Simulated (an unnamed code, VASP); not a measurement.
**Ta16Cu: VASP beside the unnamed code**

File INCAR:

```
SYSTEM = Ta16Cu
ALGO = Normal
DIPOL = 0.5 0.5 0.308
EDIFF = 1E-7
ENCUT = 520
GGA = PE
IDIPOL = 3
ISIF = 2
ISMEAR = 0
IVDW = 12
LASPH = .True.
LCHARG = .True.
LDIPOL = .True.
LELF = .True.
LREAL = Auto
LVACPOTAV = .True.
LVHAR = .True.
LWAVE = .False.
NBANDS = 108
NELM = 80
PREC = Accurate
SIGMA = 0.1
```

File KPOINTS:

```
k-points
0
Gamma
  4 4 1
  0 0 0
```

POSCAR

```
Ta16Cu
1.0
    6.5699959905      0.0000000000      0.0000000000
    0.0000000000      6.5699959905      0.0000000000
    0.0000000000      0.0000000000     21.9099229040
Ta Cu
16 1
Direct
    0.2500000000      0.2500000000      0.1825656812
    0.2500000000      0.7500000000      0.1825656812
    0.7500000000      0.2500000000      0.1825656812
    0.7500000000      0.7500000000      0.1825656812
    0.0000000000      0.0000000000      0.2575316683
    0.0000000000      0.5000000000      0.2575316683
    0.5000000000      0.0000000000      0.2575316683
    0.5000000000      0.5000000000      0.2575316683
    0.2500000000      0.2500000000      0.3326484497
    0.2500000000      0.7500000000      0.3326484497
    0.7500000000      0.2500000000      0.3326484497
    0.7500000000      0.7500000000      0.3326484497
    0.0000000000      0.0000000000      0.4020973941
    0.0000000000      0.5000000000      0.4020973941
    0.5000000000      0.0000000000      0.4020973941
    0.5000000000      0.5000000000      0.4020973941
    0.1875000000      0.1875000000      0.5435857970
```

Input for the unnamed code:

```yaml
crystal:
  lattice:
    - [6.5699959905, 0.0, 0.0]
    - [0.0, 6.5699959905, 0.0]
    - [0.0, 0.0, 21.909922904]
  atoms:
    - { symbol: Ta, position: [0.25, 0.25, 0.1825656812] }
    - { symbol: Ta, position: [0.25, 0.75, 0.1825656812] }
    - { symbol: Ta, position: [0.75, 0.25, 0.1825656812] }
    - { symbol: Ta, position: [0.75, 0.75, 0.1825656812] }
    - { symbol: Ta, position: [0.0, 0.0, 0.2575316683] }
    - { symbol: Ta, position: [0.0, 0.5, 0.2575316683] }
    - { symbol: Ta, position: [0.5, 0.0, 0.2575316683] }
    - { symbol: Ta, position: [0.5, 0.5, 0.2575316683] }
    - { symbol: Ta, position: [0.25, 0.25, 0.3326484497] }
    - { symbol: Ta, position: [0.25, 0.75, 0.3326484497] }
    - { symbol: Ta, position: [0.75, 0.25, 0.3326484497] }
    - { symbol: Ta, position: [0.75, 0.75, 0.3326484497] }
    - { symbol: Ta, position: [0.0, 0.0, 0.4020973941] }
    - { symbol: Ta, position: [0.0, 0.5, 0.4020973941] }
    - { symbol: Ta, position: [0.5, 0.0, 0.4020973941] }
    - { symbol: Ta, position: [0.5, 0.5, 0.4020973941] }
    - { symbol: Cu, position: [0.1875, 0.1875, 0.543585797] }
basis:
  ecutwfc: 420
kpoints:
  mp_grid: { grid: [4, 4, 1] }
hamiltonian:
  xc: pbe
  pseudopotentials: { kind: paw, paw: { folder: soft_1 } }
  dispersion: d3bj
scf:
  occupations: { method: gaussian, width: 0.1 }
output:
  forces: true
  eigenvalues: true
efield:
  axis: 3
  dipole_correction: true
  ramp_width: 0.04
```

Alike in both runs: task single point; functional PBE; dispersion D3(BJ); k mesh 4 × 4 × 1; occupations gaussian, width 0.1 eV; no spin polarisation.

```csv
,VASP,unnamed code
version,VASP 6.6.1,unnamed code
potentials or method,"VASP PAW PBE potentials, release 64 (Ta_pv, Cu)","scalar-relativistic, plane waves, PAW"
plane-wave cutoff (eV),520,420
valence electrons in the cell,187,227
```

```tsv
	VASP	unnamed code	unnamed code less VASP
gap on the k mesh at the Fermi level (eV)	none	none	-
rms of the force components (eV/Å)	0.335	0.331	-0.0031
work function, face that differs most (eV)	4.23	4.24	+0.008
```

Atom by atom the forces differ by 0.005 eV/Å (rms over components). A gap of «none» marks a metal or a gap that the smearing closes. VASP's potentials hold 187 valence electrons a cell and the unnamed code's 227, so a difference there can come from the potentials and not from the codes. The unnamed code's warnings: vacuum below fermi.

Spin-orbit coupling is off throughout.

Cost of the runs:

|  | VASP | unnamed code |
| --- | --- | --- |
| wall time | not given | 138 s |
| run on | 1 core | 4 threads |
| processor | Intel Xeon 6975P-C (Granite Rapids) | Arm Neoverse V1 |
| launch command | `mpirun -np 1 vasp_std > vasp.out` | `dft run input.yaml --threads 4 --pin off --max-ram 12288MiB --backend cpu --events-out ev --progress --plain --runs-dir out` |

Each run was timed once on a host shared with other jobs, which can slow it. A time includes anything else that the run computed. The unnamed code was a development build.
